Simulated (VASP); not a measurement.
# WS2 (P6_3/mmc) in VASP: notebook, part 2 of 3

VASP 6.6.1. The steps go on from the part before.

## Step 3: Single point, PBE (strain along c alone, the other axes held: +4.0 %, then relaxed in part)

INCAR reads:

```
ALGO = Normal
EDIFF = 1E-6
ENCUT = 520
GGA = PE
ISIF = 2
ISMEAR = 0
LASPH = True
LCHARG = True
LELF = True
LREAL = False
LVHAR = True
LWAVE = False
NBANDS = 35
NELM = 80
PREC = Accurate
SIGMA = 0.02
```

KPOINTS reads:

```
k-points
0
Gamma
  12 12 2
```

POSCAR reads:

```
WS2
1.0
    3.1877751512      0.0000000000      0.0000000000
   -1.5938875756      2.7606942625      0.0000000000
    0.0000000000      0.0000000000     15.4661531672
W S
2 4
Direct
    0.3333333333      0.6666666667      0.2500000000
    0.6666666667      0.3333333333      0.7500000000
    0.3333333333      0.6666666667      0.6484299431
    0.6666666667      0.3333333333      0.1484299431
    0.3333333333      0.6666666667      0.8515700569
    0.6666666667      0.3333333333      0.3515700569
```

Potentials or basis: VASP PAW PBE potentials, release 64 (W_sv, S).

Command:

```sh
$ cat potpaw_PBE.64/W_sv/POTCAR potpaw_PBE.64/S/POTCAR > POTCAR
$ mpirun -np 1 vasp_std > vasp.out
```

OUTCAR:

```text
EDIFF = 1E-6
   ENCUT = 520
   GGA = PE
   ISIF = 2
   ISMEAR = 0
   LASPH = True
   LREAL = False
   NELM = 80
   PREC = Accurate

 ion  position               nearest neighbor table
   1  0.333  0.667  0.250-   4 2.42   6 2.42   4 2.42   6 2.42   4 2.42   6 2.42
   2  0.667  0.333  0.750-   3 2.42   5 2.42   3 2.42   5 2.42   3 2.42   5 2.42
   3  0.333  0.667  0.648-   2 2.42   2 2.42   2 2.42
   4  0.667  0.333  0.148-   1 2.42   1 2.42   1 2.42
   5  0.333  0.667  0.852-   2 2.42   2 2.42   2 2.42
   6  0.667  0.333  0.352-   1 2.42   1 2.42   1 2.42

  LATTYP: Found a hexagonal cell.
 ALAT       =     3.1877751512
 C/A-ratio  =     4.8517076750

  Lattice vectors:

 A1 = (   3.1877751512,   0.0000000000,   0.0000000000)
 A2 = (  -1.5938875756,   2.7606942625,   0.0000000000)
 A3 = (   0.0000000000,   0.0000000000,  15.4661531672)

Analysis of symmetry for initial positions (statically):
=====================================================================
 Subroutine PRICEL returns:
 Original cell was already a primitive cell.

 Routine SETGRP: Setting up the symmetry group for a
 hexagonal supercell.

 Subroutine GETGRP returns: Found 24 space group operations
 (whereof 12 operations were pure point group operations)
 out of a pool of 24 trial point group operations.

The static configuration has the point symmetry D_3d.
 The point group associated with its full space group is D_6h.

Analysis of symmetry for dynamics (positions and initial velocities):
=====================================================================
 Subroutine PRICEL returns:
 Original cell was already a primitive cell.

 Routine SETGRP: Setting up the symmetry group for a
 hexagonal supercell.

 Subroutine GETGRP returns: Found 24 space group operations
 (whereof 12 operations were pure point group operations)
 out of a pool of 24 trial point group operations.

The dynamic configuration has the point symmetry D_3d.
 The point group associated with its full space group is D_6h.

 Subroutine INISYM returns: Found 24 space group operations
 (whereof 12 operations are pure point group operations),
 and found     1 'primitive' translations

----------------------------------------------------------------------------------------

                                     Primitive cell

  volume of cell :     136.1095

  direct lattice vectors                    reciprocal lattice vectors
     3.187775151  0.000000000  0.000000000     0.313698411  0.181113862  0.000000000
    -1.593887576  2.760694262  0.000000000     0.000000000  0.362227724  0.000000000
     0.000000000  0.000000000 15.466153167     0.000000000  0.000000000  0.064657319

  length of vectors
     3.187775151  3.187775151 15.466153167     0.362227724  0.362227724  0.064657319

  position of ions in fractional coordinates (direct lattice)
     0.333333333  0.666666667  0.250000000
     0.666666667  0.333333333  0.750000000
     0.333333333  0.666666667  0.648429943
[... 33 lines left out ...]

 Subroutine IBZKPT returns following result:
 ===========================================

 Found     38 irreducible k-points:

 Following reciprocal coordinates:
            Coordinates               Weight
  0.000000  0.000000  0.000000      1.000000
  0.083333  0.000000  0.000000      6.000000
  0.166667  0.000000  0.000000      6.000000
  0.250000  0.000000  0.000000      6.000000
  0.333333 -0.000000  0.000000      6.000000
  0.416667 -0.000000  0.000000      6.000000
[... 16 lines left out ...]
  0.250000  0.000000  0.500000      6.000000
  0.333333 -0.000000  0.500000      6.000000
 [... further k-points ...]
   k-points           NKPTS =     38   k-points in BZ     NKDIM =     38   number of bands    NBANDS=     35
   number of dos      NEDOS =    301   number of ions     NIONS =      6
   total plane-waves  NPLWV =  69120
   dimension x,y,z NGX =    24 NGY =   24 NGZ =  120
   dimension x,y,z NGXF=    48 NGYF=   48 NGZF=  240
   ions per type =               2   4
   NGX,Y,Z   is equivalent  to a cutoff of  12.52, 12.52, 12.90 a.u.
   NGXF,Y,Z  is equivalent  to a cutoff of  25.03, 25.03, 25.80 a.u.
 SYSTEM =  unknown system
   PREC   = accura    normal or accurate (medium, high low for compatibility)
   ISTART =      0    job   : 0-new  1-cont  2-samecut
   ICHARG =      2    charge: 1-file 2-atom 10-const
   ISPIN  =      1    spin polarized calculation?
   LNONCOLLINEAR =      F non collinear calculations
   LSORBIT =      F    spin-orbit coupling
   LASPH  =      T    aspherical Exc in radial PAW
   ENCUT  =  520.0 eV  38.22 Ry    6.18 a.u.   5.93  5.93 28.76*2*pi/ulx,y,z
   NELM   =     80;   NELMIN=  2; NELMDL= -5     # of ELM steps
   EDIFF  = 0.1E-05   stopping-criterion for ELM
   LREAL  =      F    real-space projection
   EDIFFG = 0.1E-04   stopping-criterion for IOM
   NSW    =      0    number of steps for IOM
   IBRION =     -1    ionic relax: 0-MD 1-quasi-New 2-CG
   NFREE  =      0    steps in history (QN), initial steepest desc. (CG)
   ISIF   =      2    stress and relaxation
   ISYM   =      2    0-nonsym 1-usesym 2-fastsym
   POTIM  = 0.5000    time-step for ionic-motion
   TEBEG  =    0.0;   TEEND  =   0.0 temperature during run
   PSTRESS=    0.0 pullay stress
   NELECT =      52.0000    total number of electrons
   NUPDOWN=      -1.0000    fix difference up-down
   EMIN   =  10.00;   EMAX   =-10.00  energy-range for DOS
   EFERMI =   0.00;   METHOD = LEGACY
   ISMEAR =     0;   SIGMA  =   0.02  broadening in eV -4-tet -1-fermi 0-gaus
   EFERMI_NEDOS =   21; number of points for ismear=-14 and -15
   IALGO  =     38    algorithm
   IMIX   =      4    mixing-type and parameters
     AMIX     =   0.40;   BMIX     =  1.00
     AMIX_MAG =   1.60;   BMIX_MAG =  1.00
  volume/ion in A,a.u.               =      22.68       153.09
  Fermi-wavevector in a.u.,A,eV,Ry     =   1.187900  2.244805 19.199265  1.411106
  Thomas-Fermi vector in A             =   2.324041
   LORBIT       =      0    0 simple, 1 ext, 2 COOP (PROOUT), +10 PAW based schemes
   GGA     = PE    functional components
   LHFCALC =     F    Hartree Fock is set to
   AEXX    =    0.0000 exact exchange contribution
   IVDW    =     0    specifies the selected vdW correction
   LEPSILON=     F    determine dielectric tensor
   LRPA    =     F    only Hartree local field effects (RPA)
 non-spin polarized calculation
 Gauss-broadening in eV      SIGMA  =   0.02
  energy-cutoff  :      520.00
  volume of cell :      136.11
 maximum number of plane-waves:      3697
 NGX is ok and might be reduce to    24
   NGX = 11   NGY = 11   NGZ = 57

 number of electron      52.0000004 magnetization

 Free energy of the ion-electron system (eV)
  ---------------------------------------------------
  ext. energy  EPLUGINS =         0.00000000
  ---------------------------------------------------
  free energy    TOTEN  =       -47.36297163 eV

  energy without entropy =      -47.36297163  energy(sigma->0) =      -47.36297163

 E-fermi :   4.4817     XC(G=0):  -9.2159

 val. band max:        4.2328918744   @ k =   0.0000   0.0000   0.0000
 cond. band min:       5.9279666442   @ k =   0.3333   0.3333   0.0000
 fundamental gap:      1.6950747698
 Fermi energy:         4.4816809833

 k-point     1 :       0.0000    0.0000    0.0000
  band No.  band energies     occupation
      1     -69.9259      2.00000
      2     -69.9259      2.00000
      3     -34.1539      2.00000
      4     -34.1539      2.00000
      5     -34.0101      2.00000
      6     -34.0101      2.00000
[... 901 lines left out ...]
     34       8.5554      0.00000
     35      10.7508      0.00000

 [... further k-points ...]

------------------------ aborting loop because EDIFF is reached ----------------------------------------

  FORCE on cell =-STRESS in cart. coord.  units (eV):
  Direction    XX          YY          ZZ          XY          YZ          ZX
  --------------------------------------------------------------------------------------
  -------------------------------------------------------------------------------------
  Total       -0.0280162     -0.0280162     -0.0283287      0.0000000      0.0000000      0.0000000
  in kB       -0.3297854     -0.3297854     -0.3334636      0.0000000      0.0000000      0.0000000
  external PRESSURE =      -0.3310115 kB  Pullay stress =       0.0000000 kB

 VOLUME and BASIS-vectors are now :
 -----------------------------------------------------------------------------
  energy-cutoff  :      520.00
  volume of cell :      136.11
      direct lattice vectors                 reciprocal lattice vectors
     3.187775151  0.000000000  0.000000000     0.313698411  0.181113862  0.000000000
    -1.593887576  2.760694262  0.000000000     0.000000000  0.362227724  0.000000000
     0.000000000  0.000000000 15.466153167     0.000000000  0.000000000  0.064657319

 POSITION                                       TOTAL-FORCE (eV/Angst)
 -----------------------------------------------------------------------------------
     -0.00000      1.84046      3.86654        -0.000000     -0.000000      0.000000
      1.59389      0.92023     11.59961         0.000000      0.000000      0.000000
     -0.00000      1.84046     10.02872         0.000000      0.000000     -0.007666
      1.59389      0.92023      2.29564         0.000000      0.000000     -0.007666
     -0.00000      1.84046     13.17051        -0.000000      0.000000      0.007666
      1.59389      0.92023      5.43744         0.000000     -0.000000      0.007666
 -----------------------------------------------------------------------------------
    total drift:                               -0.000000      0.000000     -0.000000

  FREE ENERGIE OF THE ION-ELECTRON SYSTEM (eV)
  ---------------------------------------------------
  free  energy   TOTEN  =       -47.3629716259 eV

  energy  without entropy=      -47.3629716259  energy(sigma->0) =      -47.36297163
```

stdout:

```text
POSCAR found type information on POSCAR W S
 POSCAR found :  2 types and       6 ions
 scaLAPACK will be used
 LDA part: xc-table for (Slater+PW92), standard interpolation
 POSCAR, INCAR and KPOINTS ok, starting setup
 FFT: planning ... GRIDC
 FFT: planning ... GRID_SOFT
 FFT: planning ... GRID
 WAVECAR not read
 entering main loop
```

It took 2.6 min on 1 thread of Intel Xeon Platinum 8488C (Sapphire Rapids), shared host; peak memory 0.32 GiB.

What came out:

```
Free energy            : -47.3630 eV
Pressure               : 0.0 GPa
Largest force          : 0.008 eV/Å
Band gap on the k mesh : 1.70 eV (least direct gap 1.80 eV)
```

Forces in eV/Å, atoms in the order of the input:
```
W    0.000  0.000  0.000
W    0.000  0.000  0.000
S    0.000  0.000 -0.008
S    0.000  0.000 -0.008
S    0.000  0.000  0.008
S    0.000  0.000  0.008
```

Caveat: the cell differs from its parent crystal (strain along c alone, the other axes held: +4.0 %, then relaxed in part); spin-orbit coupling is left out, which moves the levels of the heavy elements; this functional lacks dispersion, which binds the layers, so the pressure and a relaxed spacing across them are unreliable. A k mesh can miss the band edges.

## Step 4: Single point, PBE (strain along c alone, the other axes held: +6.0 %, then relaxed in part)

INCAR reads:

```
ALGO     = Normal         # electronic algorithm
EDIFF    = 1E-6           # SCF threshold, eV
ENCUT    = 520            # plane-wave cutoff, eV
GGA      = PE             # functional
ISIF     = 2              # what is computed and relaxed
ISMEAR   = 0              # smearing method
LASPH    = T              # aspherical terms in the spheres
LCHARG   = T              # write CHGCAR
LELF     = T              # ELF
LREAL    = F              # projectors in reciprocal space
LVHAR    = T            
LWAVE    = F              # write WAVECAR
NBANDS   = 35             # bands
NELM     = 60             # most SCF steps
PREC     = Accurate       # precision mode
SIGMA    = 0.02           # smearing width, eV
```

KPOINTS is that of step 3.

POSCAR reads:

```
WS2
1.0
    3.1877751512      0.0000000000      0.0000000000
   -1.5938875756      2.7606942625      0.0000000000
    0.0000000000      0.0000000000     15.7635791896
W S
2 4
Direct
    0.3333333333      0.6666666667      0.2500000000
    0.6666666667      0.3333333333      0.7500000000
    0.3333333333      0.6666666667      0.6503450152
    0.6666666667      0.3333333333      0.1503450152
    0.3333333333      0.6666666667      0.8496549848
    0.6666666667      0.3333333333      0.3496549848
```

Command:

```sh
$ cat potpaw_PBE.64/W_sv/POTCAR potpaw_PBE.64/S/POTCAR > POTCAR
$ mpirun -np 1 vasp_std > vasp.out
```

Run time: 2.2 min. Hardware: 1 thread of Intel Xeon Platinum 8488C (Sapphire Rapids), shared host; peak memory 0.32 GiB.

Results (log left out):

| Property | Result |
| --- | --- |
| Free energy | -47.3621 eV |
| Pressure | 0.0 GPa |
| Largest force | 0.008 eV/Å |
| Band gap on the k mesh | 1.72 eV (least direct gap 1.80 eV) |

Forces in eV/Å, atoms in the order of the input:
```
W    0.000  0.000  0.000
W    0.000  0.000  0.000
S    0.000  0.000 -0.008
S    0.000  0.000 -0.008
S    0.000  0.000  0.008
S    0.000  0.000  0.008
```

Levels at points of the mesh, in eV from the valence-band top:
| k point | band 23 | band 24 | band 25 | band 26 | band 27 | band 28 | band 29 | band 30 |
| --- | --- | --- | --- | --- | --- | --- | --- | --- |
| (0.00, 0.00, 0.00) | -1.71 | -1.71 | -0.27 | 0.00 | 2.78 | 2.78 | 2.78 | 2.78 |
| (0.50, 0.00, 0.00) | -1.37 | -1.37 | -1.02 | -1.02 | 2.74 | 2.74 | 3.17 | 3.20 |
| (0.00, 0.00, 0.50) | -1.71 | -1.71 | -0.12 | -0.12 | 2.78 | 2.78 | 2.78 | 2.78 |
| (0.50, 0.00, 0.50) | -1.37 | -1.37 | -1.02 | -1.02 | 2.74 | 2.74 | 3.19 | 3.19 |

Caveat: the cell differs from its parent crystal (strain along c alone, the other axes held: +6.0 %, then relaxed in part); spin-orbit coupling is left out, which moves the levels of the heavy elements; this functional lacks dispersion, which binds the layers, so the pressure and a relaxed spacing across them are unreliable. A k mesh can miss the band edges.

## Step 5: Relaxation of cell and atoms, PBE, target pressure 30 GPa, at which the enthalpy is minimised

This run uses another cell than the first one, of 14.39 Å³/atom.

INCAR reads:

```
SYSTEM = WS2
  PREC = Accurate
  ENCUT = 600
  EDIFF = 1E-7
  ISMEAR = 0
  SIGMA = 0.02
  LREAL = .False.
  LASPH = .True.
  NELM = 60
  ALGO = Normal
  ISIF = 3
  LWAVE = .False.
  LCHARG = .False.
  GGA = PE
  IBRION = 2
  NSW = 70
  EDIFFG = -0.008
  PSTRESS = 300.0
```

KPOINTS reads:

```
regular mesh
0
Gamma
  12 12 4
  0 0 0
```

POSCAR reads:

```
WS2
1.0
    3.0015566379      0.0000000000      0.0000000000
   -1.5007783190      2.5994242993      0.0000000000
    0.0000000000      0.0000000000     11.0675427034
W S
2 4
Direct
    0.3333333333      0.6666666667      0.2500000000
    0.6666666667      0.3333333333      0.7500000000
    0.3333333333      0.6666666667      0.6108514777
    0.6666666667      0.3333333333      0.1108514777
    0.3333333333      0.6666666667      0.8891485223
    0.6666666667      0.3333333333      0.3891485223
```

Command:

```sh
$ cat potpaw_PBE.64/W_sv/POTCAR potpaw_PBE.64/S/POTCAR > POTCAR
$ mpirun -np 1 vasp_std > vasp.out
```

Run time: 21 min. Hardware: 1 thread of Intel Xeon Platinum 8488C (Sapphire Rapids), shared host; peak memory 0.33 GiB.

The run converged. Its results:

| Property | Result |
| --- | --- |
| Free energy | -45.4981 eV |
| Relaxed volume | 14.28 Å³/atom |
| Relaxed cell | a = 3.007 Å, b = 3.007 Å, c = 10.941 Å, α = 90.00°, β = 90.00°, γ = 120.00° |
| Space group after relaxing (to 0.1 Å) | P6_3/mmc (No. 194) |
| Energy change on relaxing (the run minimises the enthalpy) | -9.6 meV/atom |
| Ionic steps | 15 |
| Pressure after relaxing | 30.0 GPa |
| Band gap on the k mesh | 0.06 eV (least direct gap 1.24 eV) |

Step by step:
| step | energy change (eV) | largest force (eV/Å) | pressure (GPa) | volume (Å³) |
| --- | --- | --- | --- | --- |
| 1 | 0.0000 | 1.5857 | 36.98 | 86.35 |
| 2 | -0.8348 | 1.9510 | 4.36 | 94.42 |
| 3 | -0.4953 | 0.4433 | 26.54 | 88.41 |
| 4 | -0.4760 | 0.4946 | 27.02 | 88.30 |
| 5 | -0.1657 | 0.1845 | 29.64 | 86.31 |
| 6 | -0.0211 | 0.0514 | 30.81 | 85.50 |
| 7 | -0.0867 | 0.1468 | 28.81 | 85.82 |
| 8 | -0.0710 | 0.0899 | 29.37 | 85.73 |
| 9 | 0.0304 | 0.1288 | 31.65 | 85.20 |
| 10 | -0.0392 | 0.0183 | 30.12 | 85.56 |
| 11 | -0.0544 | 0.0110 | 29.95 | 85.64 |
| 12 | -0.0529 | 0.0117 | 29.96 | 85.63 |
| 13 | -0.0515 | 0.0064 | 30.08 | 85.62 |
| 14 | -0.0519 | 0.0017 | 30.05 | 85.62 |
| 15 | -0.0577 | 0.0018 | 29.98 | 85.66 |

Final structure:
```xyz
6
Lattice="3.0067 0.0000 0.0000 -1.5034 2.6039 0.0000 0.0000 0.0000 10.9405" Properties=species:S:1:pos:R:3 pbc="T T T"
W     0.0000    1.7359    2.7351
W     1.5034    0.8680    8.2054
S     0.0000    1.7359    6.6166
S     1.5034    0.8680    1.1463
S     0.0000    1.7359    9.7942
S     1.5034    0.8680    4.3239
```

Levels at points of the mesh, in eV from the valence-band top:
```tsv
k point	band 24	band 25	band 26	band 27	band 28	band 29
(0.00, 0.00, 0.00)	-2.33	-0.76	0.00	1.72	1.72	2.10
(0.50, 0.00, 0.00)	-2.62	-2.11	-1.71	2.06	2.52	2.66
(0.00, 0.00, 0.50)	-2.48	-0.22	-0.22	1.93	1.93	1.93
(0.50, 0.00, 0.50)	-2.29	-2.20	-2.20	2.55	2.55	2.70
```

Caveat: the cell is relaxed towards a set pressure, so the run minimises the enthalpy, not the energy; spin-orbit coupling is left out, which moves the levels of the heavy elements. A k mesh can miss the band edges.

(Part 2 of 3 ends here.)
